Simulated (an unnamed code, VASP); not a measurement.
AlGeSbH2 in VASP and in the unnamed code

```
Al Ge Sb H
1.0
     4.18213    0.00000    0.00000
     0.00000    4.18213    0.00000
     0.00000    0.00000    4.20745
Al Ge Sb H
1 1 1 2
Direct
  0.00000 0.00000 0.00000
  0.50000 0.50000 0.50000
  0.50000 0.50000 0.00000
  0.50000 0.00000 0.50000
  0.00000 0.50000 0.50000
```

Change from the starting cell: species swapped into the SrNbNO2 type (P4/mmm, No. 123).

Alike in both runs: task relaxation of cell and atoms; functional PBE; k mesh 3 × 3 × 3; occupations gaussian, width 0.15 eV; no spin polarisation.

|  | VASP | unnamed code |
| --- | --- | --- |
| version | VASP 6.6.1 | unnamed code |
| potentials or method | VASP PAW PBE potentials, release 64 (Al, Ge_d, Sb, H), cutoff 500 eV | scalar-relativistic, plane waves, PAW |
| valence electrons in the cell | 24 | 34 |

The unnamed code gave:

| Quantity | Value |
| --- | --- |
| gap on the k mesh at the Fermi level, each at its own relaxed structure (eV) | none |
| relaxed volume (Å³/atom) | 17.86 |
| relaxed cell length with the largest relative difference (Å) | 5.783 |

Question: Which values does VASP return?

Answer: gap on the k mesh at the Fermi level, each at its own relaxed structure (eV): none; relaxed volume (Å³/atom): 17.81; relaxed cell length with the largest relative difference (Å): 5.771.

A gap of «none» marks a metal or a gap that the smearing closes. VASP's potentials hold 24 valence electrons a cell and the unnamed code's 34, so a difference there can come from the potentials and not from the codes.

The k mesh is coarse, so the values compare programs but aren't converged. Spin-orbit coupling is off throughout. Noted on VASP's run: the volume moved by over 15 %.

Cost of the runs:

- unnamed code: 21 s of wall time on 1 thread of an Arm Neoverse V1, started by `dft run input.yaml --threads 1 --pin off --max-ram 2560MiB --backend cpu --events-out ev --progress --plain --runs-dir out`.

Each time is that of a single run on a shared host, so it is rough. The unnamed code's time covers its whole relaxation, of 14 steps. The unnamed code was a development build. These times show the scale of the cost.
